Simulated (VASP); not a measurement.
# Al16Co16O (a cell with a defect) in VASP: single point with PBE

Aim: the single point of Al16Co16O (a cell with a defect) with PBE.

All numbers are computed with VASP 6.6.1; they aren't measurements. Logs are shortened: lines on timing, memory, paths and dates and some standing lists are left out, and cuts for length are marked.

## 1. The cell of the first run

The cell holds a defect, 33 atoms: a = 8.065 Å, b = 8.065 Å, c = 8.065 Å, α = 60.00°, β = 60.00°, γ = 60.00°.

## 2. Single point, PBE

INCAR

```
SYSTEM = Al16Co16O
  ALGO = Normal
  EDIFF = 1E-7
  ENCUT = 520
  GGA = PE
  ISIF = 2
  ISMEAR = 1
  LASPH = .True.
  LCHARG = .False.
  LREAL = Auto
  LWAVE = .False.
  NBANDS = 121
  NELM = 100
  PREC = Accurate
  SIGMA = 0.1
```

KPOINTS

```
k-points
0
Gamma
  2 2 2
  0 0 0
```

POSCAR

```
Al16Co16O
1.0
    0.0000000000      5.7030923000      5.7030923000
    5.7030923000      0.0000000000      5.7030923000
    5.7030923000      5.7030923000      0.0000000000
Al Co O
16 16 1
Direct
   -0.0012633559      0.0009891280      0.0014207050
    0.2439310689      0.2599276298      0.2466833098
   -0.0112760295      0.0033683579      0.5021354049
    0.2467650375      0.2487421698      0.7533906184
   -0.0011969106      0.4967043166      0.0013520054
    0.2441338093      0.7479604632      0.2467245930
    0.0099929222      0.4938652193      0.4997070555
    0.2482370111      0.7485956168      0.7519174213
    0.5004471228      0.0034107297     -0.0098326769
    0.7510515788      0.2486736815      0.2491050418
    0.4985544943     -0.0034209244      0.5016033014
    0.7534301844      0.2386652969      0.7560226516
    0.4980224467      0.4940703517      0.0114313619
    0.7466412937      0.7484897040      0.2535172158
    0.4986566374      0.4981692474      0.5014979086
    0.7534727001      0.7503878497      0.7562291855
    0.1191112783      0.1283834264      0.1217109058
    0.3761959668      0.3716948960      0.3783984686
    0.1257077002      0.1221952437      0.6232768316
    0.3766754360      0.3740635331      0.8760308844
    0.1217565320      0.6261327676      0.1239606223
    0.3400335647      0.9112602679      0.3388380251
    0.1241246238      0.6266136963      0.6234807766
    0.3768806332      0.8710240512      0.8744485602
    0.6208863119      0.1209470244      0.1291473934
    0.8722624852      0.3756416017      0.3790701056
    0.6217564443      0.1261340840      0.6239619359
    0.8784452346      0.3690463345      0.8810471115
    0.6210861036      0.6268172340      0.1278950390
    0.8710090899      0.8708227468      0.3792722221
    0.6613214144      0.5899785258      0.6601218490
    0.8761951803      0.8716955331      0.8784011445
    0.4894756339      0.7393876515      0.5106814277
```

Potentials or basis: VASP PAW PBE potentials, release 64 (Al, Co, O).

Started as:

```
cat potpaw_PBE.64/Al/POTCAR potpaw_PBE.64/Co/POTCAR potpaw_PBE.64/O/POTCAR > POTCAR
mpirun -np 1 vasp_std > vasp.out
```

OUTCAR:

```text
SYSTEM = Al16Co16O
   EDIFF = 1E-7
   ENCUT = 520
   GGA = PE
   ISIF = 2
   ISMEAR = 1
   LASPH = .True.
   LREAL = Auto
   NELM = 100
   PREC = Accurate

 ion  position               nearest neighbor table
   1  0.999  0.001  0.001-  28 2.42  17 2.42  32 2.47  21 2.47  25 2.49  30 2.49  19 2.49  24 2.49
                             6 2.80  12 2.80  10 2.83   4 2.83   8 2.86  14 2.88
   2  0.244  0.260  0.247-  22 2.32  21 2.41  20 2.44  26 2.45  18 2.48  19 2.48  25 2.48  17 2.51
                             7 2.78  13 2.79   5 2.80  11 2.91   3 2.92   9 2.93
   3  0.989  0.003  0.502-  22 2.34  27 2.42  26 2.45  30 2.46  32 2.48  23 2.48  19 2.48  17 2.51
                            16 2.79  12 2.79  10 2.80   8 2.90   6 2.91   2 2.92
   4  0.247  0.249  0.753-  28 2.43  17 2.43  27 2.47  18 2.47  19 2.49  24 2.49  23 2.49  20 2.49
                             7 2.80   9 2.80   1 2.83   5 2.83  15 2.86  11 2.87
   5  0.999  0.497  0.001-  28 2.43  17 2.43  21 2.47  32 2.47  29 2.49  26 2.49  23 2.49  20 2.49
                            16 2.80   2 2.80  10 2.83   4 2.83   8 2.86  14 2.87
   6  0.244  0.748  0.247-  22 2.34  21 2.42  24 2.45  30 2.46  18 2.48  23 2.48  29 2.48  17 2.51
                             7 2.79  13 2.79   1 2.80  15 2.90   3 2.91   9 2.92
   7  0.010  0.494  0.500-  31 2.32  18 2.41  23 2.44  19 2.45  21 2.48  26 2.48  30 2.48  28 2.51
                             2 2.78   6 2.79   4 2.80  14 2.91  12 2.92  16 2.93
   8  0.248  0.749  0.752-  33 1.95  32 2.45  21 2.45  19 2.46  24 2.46  23 2.47  20 2.47  22 2.74
                            31 2.74  11 2.84  15 2.86   5 2.86   1 2.86   3 2.90  13 2.90
   9  0.500  0.003  0.990-  22 2.32  27 2.41  20 2.44  24 2.45  32 2.48  29 2.48  25 2.48  17 2.51
[... 32 lines left out ...]
                            22 2.83  20 2.84  32 2.85  18 2.85  30 2.85  28 2.88
  26  0.872  0.376  0.379-   2 2.45   3 2.45  14 2.46  15 2.46   7 2.48  12 2.48   5 2.49  10 2.49
                            19 2.84  21 2.85  27 2.85  31 2.85  29 2.86  17 2.88
  27  0.622  0.126  0.624-   9 2.41   3 2.42  15 2.45  10 2.47   4 2.47  11 2.47  16 2.48  12 2.48
                            18 2.80  24 2.85  20 2.85  30 2.85  26 2.85  32 2.90
  28  0.878  0.369  0.881-   1 2.42  10 2.42   4 2.43   5 2.43  31 2.50  12 2.51  13 2.51   7 2.51
                            16 2.51  17 2.75  23 2.87  29 2.88  19 2.88  25 2.88
  29  0.621  0.627  0.128-  16 2.45  13 2.45  14 2.46  15 2.46   9 2.48   6 2.48   5 2.49  10 2.49
                            24 2.84  32 2.85  18 2.85  22 2.85  26 2.86  28 2.88
  30  0.871  0.871  0.379-  11 2.45  14 2.45   3 2.46   6 2.46  16 2.48   7 2.48  10 2.49   1 2.49
                            31 2.83  23 2.84  27 2.85  21 2.85  25 2.85  17 2.88
  31  0.661  0.590  0.660-  33 1.84  16 2.32   7 2.32  13 2.34  12 2.34  28 2.50  11 2.70  14 2.70
                             8 2.74  15 2.74  30 2.83  24 2.85  26 2.85  20 2.88
  32  0.876  0.872  0.878-  16 2.41  12 2.42   8 2.45   1 2.47   5 2.47  14 2.47   9 2.48   3 2.48
                            21 2.80  29 2.85  25 2.85  23 2.85  19 2.85  27 2.90
  33  0.489  0.739  0.511-  22 1.84  31 1.84  15 1.95   8 1.95  14 2.08  11 2.08

  LATTYP: Found a face centered cubic cell.
 ALAT       =    11.4061846000

  Lattice vectors:

 A1 = (   0.0000000000,   5.7030923000,   5.7030923000)
 A2 = (   5.7030923000,   0.0000000000,   5.7030923000)
 A3 = (   5.7030923000,   5.7030923000,   0.0000000000)

Analysis of symmetry for initial positions (statically):
=====================================================================
 Subroutine PRICEL returns:
 Original cell was already a primitive cell.

 Routine SETGRP: Setting up the symmetry group for a
 face centered cubic supercell.

 Subroutine GETGRP returns: Found  2 space group operations
 (whereof  1 operations were pure point group operations)
 out of a pool of 48 trial point group operations.

The static configuration has the point symmetry C_1 .
 The point group associated with its full space group is C_1h.

Analysis of symmetry for dynamics (positions and initial velocities):
=====================================================================
 Subroutine PRICEL returns:
 Original cell was already a primitive cell.

 Routine SETGRP: Setting up the symmetry group for a
 face centered cubic supercell.

 Subroutine GETGRP returns: Found  2 space group operations
 (whereof  1 operations were pure point group operations)
 out of a pool of 48 trial point group operations.

The dynamic configuration has the point symmetry C_1 .
 The point group associated with its full space group is C_1h.

 Subroutine INISYM returns: Found  2 space group operations
 (whereof  1 operations are pure point group operations),
 and found     1 'primitive' translations

----------------------------------------------------------------------------------------

                                     Primitive cell

  volume of cell :     370.9891

  direct lattice vectors                    reciprocal lattice vectors
     0.000000000  5.703092300  5.703092300    -0.087671736  0.087671736  0.087671736
     5.703092300  0.000000000  5.703092300     0.087671736 -0.087671736  0.087671736
     5.703092300  5.703092300  0.000000000     0.087671736  0.087671736 -0.087671736

  length of vectors
     8.065390478  8.065390478  8.065390478     0.151851900  0.151851900  0.151851900

  position of ions in fractional coordinates (direct lattice)
[... 72 lines left out ...]
 KPOINTS: k-points

Automatic generation of k-mesh.
 Grid dimensions read from file:
 generate k-points for:    2    2    2

 Generating k-lattice:

  Cartesian coordinates                     Fractional coordinates (reciprocal lattice)
    -0.043835868  0.043835868  0.043835868     0.500000000  0.000000000  0.000000000
     0.043835868 -0.043835868  0.043835868     0.000000000  0.500000000  0.000000000
     0.043835868  0.043835868 -0.043835868     0.000000000  0.000000000  0.500000000

  Length of vectors
     0.075925950  0.075925950  0.075925950

  Shift w.r.t. Gamma in fractional coordinates (k-lattice)
     0.000000000  0.000000000  0.000000000

 Subroutine IBZKPT returns following result:
 ===========================================

 Found      6 irreducible k-points:

 Following reciprocal coordinates:
            Coordinates               Weight
  0.000000  0.000000  0.000000      1.000000
  0.500000  0.000000  0.000000      2.000000
  0.000000  0.500000  0.000000      2.000000
  0.500000  0.500000  0.000000      1.000000
  0.000000  0.500000  0.500000      1.000000
  0.500000  0.000000  0.500000      1.000000
   k-points           NKPTS =      6   k-points in BZ     NKDIM =      6   number of bands    NBANDS=    121
   number of dos      NEDOS =    301   number of ions     NIONS =     33
   total plane-waves  NPLWV = 216000
   dimension x,y,z NGX =    60 NGY =   60 NGZ =   60
   dimension x,y,z NGXF=   120 NGYF=  120 NGZF=  120
   ions per type =              16  16   1
   NGX,Y,Z   is equivalent  to a cutoff of  12.37, 12.37, 12.37 a.u.
   NGXF,Y,Z  is equivalent  to a cutoff of  24.73, 24.73, 24.73 a.u.
 SYSTEM =  Al16Co16O
   PREC   = accura    normal or accurate (medium, high low for compatibility)
   ISTART =      0    job   : 0-new  1-cont  2-samecut
   ICHARG =      2    charge: 1-file 2-atom 10-const
   ISPIN  =      1    spin polarized calculation?
   LNONCOLLINEAR =      F non collinear calculations
   LSORBIT =      F    spin-orbit coupling
   LASPH  =      T    aspherical Exc in radial PAW
   ENCUT  =  520.0 eV  38.22 Ry    6.18 a.u.  15.00 15.00 15.00*2*pi/ulx,y,z
   NELM   =    100;   NELMIN=  2; NELMDL= -5     # of ELM steps
   EDIFF  = 0.1E-06   stopping-criterion for ELM
   LREAL  =      T    real-space projection
   EDIFFG = 0.1E-05   stopping-criterion for IOM
   NSW    =      0    number of steps for IOM
   IBRION =     -1    ionic relax: 0-MD 1-quasi-New 2-CG
   NFREE  =      0    steps in history (QN), initial steepest desc. (CG)
   ISIF   =      2    stress and relaxation
   ISYM   =      2    0-nonsym 1-usesym 2-fastsym
   POTIM  = 0.5000    time-step for ionic-motion
   TEBEG  =    0.0;   TEEND  =   0.0 temperature during run
   PSTRESS=    0.0 pullay stress
   NELECT =     198.0000    total number of electrons
   NUPDOWN=      -1.0000    fix difference up-down
   EMIN   =  10.00;   EMAX   =-10.00  energy-range for DOS
   EFERMI =   0.00;   METHOD = LEGACY
   ISMEAR =     1;   SIGMA  =   0.10  broadening in eV -4-tet -1-fermi 0-gaus
   EFERMI_NEDOS =   21; number of points for ismear=-14 and -15
   IALGO  =     38    algorithm
   IMIX   =      4    mixing-type and parameters
     AMIX     =   0.40;   BMIX     =  1.00
     AMIX_MAG =   1.60;   BMIX_MAG =  1.00
  volume/ion in A,a.u.               =      11.24        75.87
  Fermi-wavevector in a.u.,A,eV,Ry     =   1.327933  2.509429 23.992596  1.763406
  Thomas-Fermi vector in A             =   2.457208
   LORBIT       =      0    0 simple, 1 ext, 2 COOP (PROOUT), +10 PAW based schemes
   GGA     = PE    functional components
   LHFCALC =     F    Hartree Fock is set to
   AEXX    =    0.0000 exact exchange contribution
   IVDW    =     0    specifies the selected vdW correction
   LEPSILON=     F    determine dielectric tensor
   LRPA    =     F    only Hartree local field effects (RPA)
 non-spin polarized calculation
 Methfessel and Paxton  Order N= 1 SIGMA  =   0.10
  energy-cutoff  :      520.00
  volume of cell :      370.99
 maximum number of plane-waves:     10002
 NGX is ok and might be reduce to    60

 number of electron     197.9999996 magnetization

 Free energy of the ion-electron system (eV)
  ---------------------------------------------------
  ext. energy  EPLUGINS =         0.00000000
  ---------------------------------------------------
  free energy    TOTEN  =      -196.39821069 eV

  energy without entropy =     -196.40555906  energy(sigma->0) =     -196.40066015

 E-fermi :  10.7768     XC(G=0): -12.3414

 val. band max:       10.7408508584   @ k =   0.0000   0.0000   0.0000
 cond. band min:      10.7813322045   @ k =   0.5000   0.0000   0.5000
 fundamental gap:      0.0404813462
 Fermi energy:        10.7768365450

 k-point     1 :       0.0000    0.0000    0.0000
  band No.  band energies     occupation
      1     -10.9568      2.00000
      2      -0.1786      2.00000
      3       1.4571      2.00000
      4       1.4704      2.00000
      5       2.0338      2.00000
      6       2.7955      2.00000
[... 673 lines left out ...]
    110      12.1745     -0.00000
    111      12.3629     -0.00000
 [bands above 111 left out]

------------------------ aborting loop because EDIFF is reached ----------------------------------------

  FORCE on cell =-STRESS in cart. coord.  units (eV):
  Direction    XX          YY          ZZ          XY          YZ          ZX
  --------------------------------------------------------------------------------------
  -------------------------------------------------------------------------------------
  Total        8.1945428     20.0001244      8.2935880      0.0000000      0.0000000      0.0006116
  in kB       35.3894746     86.3738110     35.8172175      0.0000000      0.0000000      0.0026414
  external PRESSURE =      52.5268344 kB  Pullay stress =       0.0000000 kB

 VOLUME and BASIS-vectors are now :
 -----------------------------------------------------------------------------
  energy-cutoff  :      520.00
  volume of cell :      370.99
      direct lattice vectors                 reciprocal lattice vectors
     0.000000000  5.703092300  5.703092300    -0.087671736  0.087671736  0.087671736
     5.703092300  0.000000000  5.703092300     0.087671736 -0.087671736  0.087671736
     5.703092300  5.703092300  0.000000000     0.087671736  0.087671736 -0.087671736

 POSITION                                       TOTAL-FORCE (eV/Angst)
 -----------------------------------------------------------------------------------
      0.01374      5.70399      5.70153         0.000620     -0.000000      0.000191
      2.88925      2.79802      2.87355        -0.006176      0.007009     -0.005746
      2.88293      8.50251      5.65799        -0.006402      0.004951      0.005787
      5.71526      5.70398      2.82592         0.001943      0.000000     -0.004470
      2.84046      5.70398      8.52902        -0.002480      0.000000     -0.004639
      5.67278      2.79941      5.65801         0.006313      0.005427      0.006052
[... 25 lines left out ...]
      9.98096     10.00662      9.96838         0.000961      0.002492     -0.000076
      7.12926      5.70399      7.00832        -0.000067      0.000000      0.007631
 -----------------------------------------------------------------------------------
    total drift:                               -0.001448     -0.001443     -0.017998

  FREE ENERGIE OF THE ION-ELECTRON SYSTEM (eV)
  ---------------------------------------------------
  free  energy   TOTEN  =      -196.3982106896 eV

  energy  without entropy=     -196.4055590626  energy(sigma->0) =     -196.40066015
```

Wall time 24 min (1 thread of Intel Xeon Platinum 8488C (Sapphire Rapids), shared host); peak memory 0.59 GiB.

What came out:

- Free energy: -196.3982 eV
- Pressure: 5.3 GPa
- Largest force: 0.040 eV/Å
- Band gap on the k mesh: zero (bands 99 and 100 overlap by 0.24 eV)

Forces in eV/Å, atoms in the order of the input:
```
Al   0.001  0.000  0.000
Al  -0.006  0.007 -0.006
Al  -0.006  0.005  0.006
Al   0.002  0.000 -0.004
Al  -0.002  0.000 -0.005
Al   0.006  0.005  0.006
Al   0.007 -0.007 -0.006
Al  -0.006  0.000  0.000
Al   0.007  0.007 -0.006
Al  -0.002  0.000  0.000
Al  -0.004  0.000 -0.005
Al   0.006 -0.005  0.006
Al  -0.006 -0.005  0.006
Al   0.003  0.000 -0.005
Al   0.006  0.000  0.001
Al  -0.006 -0.007 -0.006
Co   0.000 -0.003 -0.001
Co  -0.001  0.002  0.000
Co  -0.001  0.005  0.000
Co   0.000 -0.006  0.002
Co   0.001 -0.002  0.000
Co   0.000 -0.040  0.004
Co   0.000  0.006  0.002
Co  -0.001 -0.005  0.000
Co   0.000  0.005  0.001
Co   0.001 -0.005  0.000
Co  -0.001 -0.002  0.000
Co   0.000  0.003 -0.001
Co   0.001  0.005  0.000
Co   0.000 -0.005  0.001
Co   0.000  0.040  0.004
Co   0.001  0.002  0.000
O    0.000  0.000  0.008
```

Caveat: the k points lie up to 0.48 Å⁻¹ apart; the run has no spin polarisation. With open d or f shells a metallic result of PBE can be an artefact of self-interaction; +U or a hybrid may open a gap.

The gap in the log of VASP goes by the Fermi energy; the results here count the filled bands.